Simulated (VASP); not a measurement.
# Hf2Ge3 (P6/mmm) in VASP: single point with PBE

Aim: the single point of Hf2Ge3 with PBE.

Everything below comes from runs of VASP 6.6.1. Logs are shortened: lines on timing, memory, paths and dates and some standing lists are left out, and cuts for length are marked.

### Step 1. The cell of the first run

It takes space group P6/mmm (No. 191, hexagonal). The conventional cell has a = 5.038 Å, b = 5.038 Å, c = 5.371 Å, α = 90.00°, β = 90.00°, γ = 120.00°. Within 3.5 Å of Hf (site symmetry -6m2) lie 2 Ge at 2.69 Å and 3 Hf at 2.91 Å. Ge (site symmetry 6/mmm) has 6 Ge at 2.91 Å within 3.8 Å. Ge (site symmetry -6m2) has 2 Hf at 2.69 Å and 6 Ge at 2.91 Å within 3.5 Å.

The cell was generated, and may not be a known phase.

### Step 2. Single point, PBE

Contents of INCAR:

```
SYSTEM = Hf2Ge3
  ALGO = Normal
  EDIFF = 1E-6
  ENCUT = 500
  GGA = PE
  GGA_COMPAT = .False.
  ISIF = 2
  ISMEAR = 0
  LASPH = .True.
  LCHARG = .False.
  LREAL = .False.
  LWAVE = .False.
  NBANDS = 39
  NELM = 120
  PREC = Accurate
  SIGMA = 0.2
```

Contents of KPOINTS:

```
k-points
0
Gamma
  4 4 3
  0 0 0
```

Contents of POSCAR:

```
Hf2Ge3
1.0
    5.0380590211      0.0000000000      0.0000000000
   -2.5190295105      4.3630870980      0.0000000000
    0.0000000000      0.0000000000      5.3713304884
Hf Ge
2 3
Direct
    0.3333333333      0.6666666667      0.0000000000
    0.6666666667      0.3333333333      0.0000000000
    0.0000000000      0.0000000000      0.5000000000
    0.3333333333      0.6666666667      0.5000000000
    0.6666666667      0.3333333333      0.5000000000
```

Potentials or basis: VASP PAW PBE potentials, release 64 (Hf_pv, Ge_d).

On the command line:

```console
> cat potpaw_PBE.64/Hf_pv/POTCAR potpaw_PBE.64/Ge_d/POTCAR > POTCAR
> mpirun -np 1 vasp_std > vasp.out
```

OUTCAR:

```text
SYSTEM = Hf2Ge3
   EDIFF = 1E-6
   ENCUT = 500
   GGA = PE
   ISIF = 2
   ISMEAR = 0
   LASPH = .True.
   LREAL = .False.
   NELM = 120
   PREC = Accurate

 ion  position               nearest neighbor table
   1  0.333  0.667  0.000-   4 2.69   4 2.69   2 2.91   2 2.91   2 2.91
   2  0.667  0.333  0.000-   5 2.69   5 2.69   1 2.91   1 2.91   1 2.91
   3  0.000  0.000  0.500-   4 2.91   5 2.91   4 2.91   5 2.91   5 2.91   4 2.91
   4  0.333  0.667  0.500-   1 2.69   1 2.69   5 2.91   3 2.91   5 2.91   3 2.91   3 2.91   5 2.91

   5  0.667  0.333  0.500-   2 2.69   2 2.69   4 2.91   3 2.91   4 2.91   3 2.91   3 2.91   4 2.91

  LATTYP: Found a hexagonal cell.
 ALAT       =     5.0380590211
 C/A-ratio  =     1.0661507668

  Lattice vectors:

 A1 = (   5.0380590211,   0.0000000000,   0.0000000000)
 A2 = (  -2.5190295105,   4.3630870980,   0.0000000000)
 A3 = (   0.0000000000,   0.0000000000,   5.3713304884)

Analysis of symmetry for initial positions (statically):
=====================================================================
 Subroutine PRICEL returns:
 Original cell was already a primitive cell.

 Routine SETGRP: Setting up the symmetry group for a
 hexagonal supercell.

 Subroutine GETGRP returns: Found 24 space group operations
 (whereof 24 operations were pure point group operations)
 out of a pool of 24 trial point group operations.

The static configuration has the point symmetry D_6h.

Analysis of symmetry for dynamics (positions and initial velocities):
=====================================================================
 Subroutine PRICEL returns:
 Original cell was already a primitive cell.

 Routine SETGRP: Setting up the symmetry group for a
 hexagonal supercell.

 Subroutine GETGRP returns: Found 24 space group operations
 (whereof 24 operations were pure point group operations)
 out of a pool of 24 trial point group operations.

The dynamic configuration has the point symmetry D_6h.

 Subroutine INISYM returns: Found 24 space group operations
 (whereof 24 operations are pure point group operations),
 and found     1 'primitive' translations

----------------------------------------------------------------------------------------

                                     Primitive cell

  volume of cell :     118.0698

  direct lattice vectors                    reciprocal lattice vectors
     5.038059021  0.000000000  0.000000000     0.198489140  0.114597758  0.000000000
    -2.519029510  4.363087098  0.000000000     0.000000000  0.229195516  0.000000000
     0.000000000  0.000000000  5.371330488     0.000000000  0.000000000  0.186173612

  length of vectors
     5.038059021  5.038059021  5.371330488     0.229195516  0.229195516  0.186173612

  position of ions in fractional coordinates (direct lattice)
     0.333333333  0.666666667  0.000000000
     0.666666667  0.333333333  0.000000000
     0.000000000  0.000000000  0.500000000
     0.333333333  0.666666667  0.500000000
     0.666666667  0.333333333  0.500000000

  ion indices of the primitive-cell ions
   primitive index   ion index
                 1           1
                 2           2
                 3           3
                 4           4
                 5           5

----------------------------------------------------------------------------------------

 KPOINTS: k-points

Automatic generation of k-mesh.
 Grid dimensions read from file:
 generate k-points for:    4    4    3

 Generating k-lattice:

  Cartesian coordinates                     Fractional coordinates (reciprocal lattice)
     0.049622285  0.028649440  0.000000000     0.250000000  0.000000000  0.000000000
     0.000000000  0.057298879  0.000000000     0.000000000  0.250000000  0.000000000
     0.000000000  0.000000000  0.062057871     0.000000000  0.000000000  0.333333333

  Length of vectors
     0.057298879  0.057298879  0.062057871

  Shift w.r.t. Gamma in fractional coordinates (k-lattice)
     0.000000000  0.000000000  0.000000000

 Subroutine IBZKPT returns following result:
 ===========================================

 Found      8 irreducible k-points:

 Following reciprocal coordinates:
            Coordinates               Weight
  0.000000  0.000000  0.000000      1.000000
  0.250000 -0.000000  0.000000      6.000000
  0.500000 -0.000000  0.000000      3.000000
  0.250000  0.250000  0.000000      6.000000
  0.000000  0.000000  0.333333      2.000000
  0.250000 -0.000000  0.333333     12.000000
  0.500000 -0.000000  0.333333      6.000000
  0.250000  0.250000  0.333333     12.000000
   k-points           NKPTS =      8   k-points in BZ     NKDIM =      8   number of bands    NBANDS=     39
   number of dos      NEDOS =    301   number of ions     NIONS =      5
   total plane-waves  NPLWV =  64000
   dimension x,y,z NGX =    40 NGY =   40 NGZ =   40
   dimension x,y,z NGXF=    80 NGYF=   80 NGZF=   80
   ions per type =               2   3
   NGX,Y,Z   is equivalent  to a cutoff of  13.20, 13.20, 12.38 a.u.
   NGXF,Y,Z  is equivalent  to a cutoff of  26.40, 26.40, 24.76 a.u.
 SYSTEM =  Hf2Ge3
   PREC   = accura    normal or accurate (medium, high low for compatibility)
   ISTART =      0    job   : 0-new  1-cont  2-samecut
   ICHARG =      2    charge: 1-file 2-atom 10-const
   ISPIN  =      1    spin polarized calculation?
   LNONCOLLINEAR =      F non collinear calculations
   LSORBIT =      F    spin-orbit coupling
   LASPH  =      T    aspherical Exc in radial PAW
   ENCUT  =  500.0 eV  36.75 Ry    6.06 a.u.   9.19  9.19  9.79*2*pi/ulx,y,z
   NELM   =    120;   NELMIN=  2; NELMDL= -5     # of ELM steps
   EDIFF  = 0.1E-05   stopping-criterion for ELM
   LREAL  =      F    real-space projection
   EDIFFG = 0.1E-04   stopping-criterion for IOM
   NSW    =      0    number of steps for IOM
   IBRION =     -1    ionic relax: 0-MD 1-quasi-New 2-CG
   NFREE  =      0    steps in history (QN), initial steepest desc. (CG)
   ISIF   =      2    stress and relaxation
   ISYM   =      2    0-nonsym 1-usesym 2-fastsym
   POTIM  = 0.5000    time-step for ionic-motion
   TEBEG  =    0.0;   TEEND  =   0.0 temperature during run
   PSTRESS=    0.0 pullay stress
   NELECT =      62.0000    total number of electrons
   NUPDOWN=      -1.0000    fix difference up-down
   EMIN   =  10.00;   EMAX   =-10.00  energy-range for DOS
   EFERMI =   0.00;   METHOD = LEGACY
   ISMEAR =     0;   SIGMA  =   0.20  broadening in eV -4-tet -1-fermi 0-gaus
   EFERMI_NEDOS =   21; number of points for ismear=-14 and -15
   IALGO  =     38    algorithm
   IMIX   =      4    mixing-type and parameters
     AMIX     =   0.40;   BMIX     =  1.00
     AMIX_MAG =   1.60;   BMIX_MAG =  1.00
  volume/ion in A,a.u.               =      23.61       159.35
  Fermi-wavevector in a.u.,A,eV,Ry     =   1.320766  2.495885 23.734296  1.744422
  Thomas-Fermi vector in A             =   2.450568
   LORBIT       =      0    0 simple, 1 ext, 2 COOP (PROOUT), +10 PAW based schemes
   GGA     = PE    functional components
   LHFCALC =     F    Hartree Fock is set to
   AEXX    =    0.0000 exact exchange contribution
   IVDW    =     0    specifies the selected vdW correction
   LEPSILON=     F    determine dielectric tensor
   LRPA    =     F    only Hartree local field effects (RPA)
 non-spin polarized calculation
 Gauss-broadening in eV      SIGMA  =   0.20
  energy-cutoff  :      500.00
  volume of cell :      118.07
 maximum number of plane-waves:      3014
 NGX is ok and might be reduce to    40

 number of electron      61.9999974 magnetization

 Free energy of the ion-electron system (eV)
  ---------------------------------------------------
  ext. energy  EPLUGINS =         0.00000000
  ---------------------------------------------------
  free energy    TOTEN  =       -30.11650623 eV

  energy without entropy =      -30.01581751  energy(sigma->0) =      -30.06616187

 E-fermi :   4.4112     XC(G=0): -10.4198

 val. band max:        4.3885392521   @ k =   0.5000  -0.0000   0.3333
 cond. band min:       4.4141965356   @ k =   0.5000  -0.0000   0.0000
 fundamental gap:      0.0256572835
 Fermi energy:         4.4111930078

 k-point     1 :       0.0000    0.0000    0.0000
  band No.  band energies     occupation
      1     -26.5326      2.00000
      2     -26.5326      2.00000
      3     -26.3206      2.00000
      4     -26.1653      2.00000
      5     -25.9351      2.00000
      6     -25.9351      2.00000
[... 31 lines left out ...]
     38       6.9838      0.00000
     39       6.9891      0.00000

 k-point     2 :       0.2500   -0.0000    0.0000
  band No.  band energies     occupation
      1     -26.5571      2.00000
      2     -26.4720      2.00000
      3     -26.3009      2.00000
      4     -26.1852      2.00000
      5     -26.0001      2.00000
      6     -25.9083      2.00000
[... 31 lines left out ...]
     38       7.1483      0.00000
     39       7.4239      0.00000

 k-point     3 :       0.5000   -0.0000    0.0000
  band No.  band energies     occupation
      1     -26.5797      2.00000
      2     -26.3872      2.00000
      3     -26.2691      2.00000
      4     -26.2173      2.00000
      5     -26.0892      2.00000
      6     -25.8833      2.00000
[... 31 lines left out ...]
     38       7.6424      0.00000
     39       8.1816      0.00000

 k-point     4 :       0.2500    0.2500    0.0000
  band No.  band energies     occupation
      1     -26.5930      2.00000
      2     -26.3511      2.00000
      3     -26.2691      2.00000
      4     -26.2173      2.00000
      5     -26.1255      2.00000
      6     -25.8698      2.00000
[... 31 lines left out ...]
     38       7.5363      0.00000
     39       8.0503      0.00000

 k-point     5 :       0.0000    0.0000    0.3333
  band No.  band energies     occupation
      1     -26.5328      2.00000
      2     -26.5328      2.00000
      3     -26.3307      2.00000
      4     -26.1746      2.00000
      5     -25.9353      2.00000
      6     -25.9353      2.00000
[... 31 lines left out ...]
     38       6.4979      0.00000
     39       8.0116      0.00000

 k-point     6 :       0.2500   -0.0000    0.3333
  band No.  band energies     occupation
      1     -26.5573      2.00000
      2     -26.4722      2.00000
      3     -26.3109      2.00000
      4     -26.1946      2.00000
      5     -26.0003      2.00000
      6     -25.9085      2.00000
[... 31 lines left out ...]
     38       7.2555      0.00000
     39       8.1361      0.00000

 k-point     7 :       0.5000   -0.0000    0.3333
  band No.  band energies     occupation
      1     -26.5799      2.00000
      2     -26.3874      2.00000
      3     -26.2789      2.00000
      4     -26.2269      2.00000
      5     -26.0894      2.00000
      6     -25.8835      2.00000
[... 31 lines left out ...]
     38       7.5723      0.00000
     39       8.1148      0.00000

 k-point     8 :       0.2500    0.2500    0.3333
  band No.  band energies     occupation
      1     -26.5932      2.00000
      2     -26.3513      2.00000
      3     -26.2789      2.00000
      4     -26.2269      2.00000
      5     -26.1257      2.00000
      6     -25.8700      2.00000
[... 31 lines left out ...]
     38       7.5632      0.00000
     39       7.9409      0.00000

------------------------ aborting loop because EDIFF is reached ----------------------------------------

  FORCE on cell =-STRESS in cart. coord.  units (eV):
  Direction    XX          YY          ZZ          XY          YZ          ZX
  --------------------------------------------------------------------------------------
  -------------------------------------------------------------------------------------
  Total        0.2200586      0.2200586      0.0064991      0.0000000     -0.0000000     -0.0000000
  in kB        2.9861386      2.9861386      0.0881906      0.0000000     -0.0000000     -0.0000000
  external PRESSURE =       2.0201560 kB  Pullay stress =       0.0000000 kB

 VOLUME and BASIS-vectors are now :
 -----------------------------------------------------------------------------
  energy-cutoff  :      500.00
  volume of cell :      118.07
      direct lattice vectors                 reciprocal lattice vectors
     5.038059021  0.000000000  0.000000000     0.198489140  0.114597758  0.000000000
    -2.519029510  4.363087098  0.000000000     0.000000000  0.229195516  0.000000000
     0.000000000  0.000000000  5.371330488     0.000000000  0.000000000  0.186173612

 POSITION                                       TOTAL-FORCE (eV/Angst)
 -----------------------------------------------------------------------------------
     -0.00000      2.90872      0.00000         0.000000      0.000000      0.000000
      2.51903      1.45436      0.00000         0.000000      0.000000     -0.000000
      0.00000      0.00000      2.68567         0.000000      0.000000      0.000000
     -0.00000      2.90872      2.68567         0.000000      0.000000      0.000000
      2.51903      1.45436      2.68567        -0.000000      0.000000      0.000000
 -----------------------------------------------------------------------------------
    total drift:                                0.000000     -0.000000     -0.000000

  FREE ENERGIE OF THE ION-ELECTRON SYSTEM (eV)
  ---------------------------------------------------
  free  energy   TOTEN  =       -30.1165062273 eV

  energy  without entropy=      -30.0158175104  energy(sigma->0) =      -30.06616187
```

It took 59 s on 1 thread of Intel Xeon 8481C, shared host; peak memory 0.25 GiB.

Results:

```
Free energy            : -30.1165 eV
Pressure               : 0.2 GPa
Band gap on the k mesh : zero (bands 31 and 32 overlap by 0.31 eV)
```

Stress tensor (GPa, compression positive):
```
0.30 0.00 0.00
0.00 0.30 0.00
0.00 0.00 0.01
```

Caveat: the k points lie up to 0.39 Å⁻¹ apart; spin-orbit coupling is left out, which moves the levels of the heavy elements.

The gap in the log of VASP goes by the Fermi energy; the results here count the filled bands.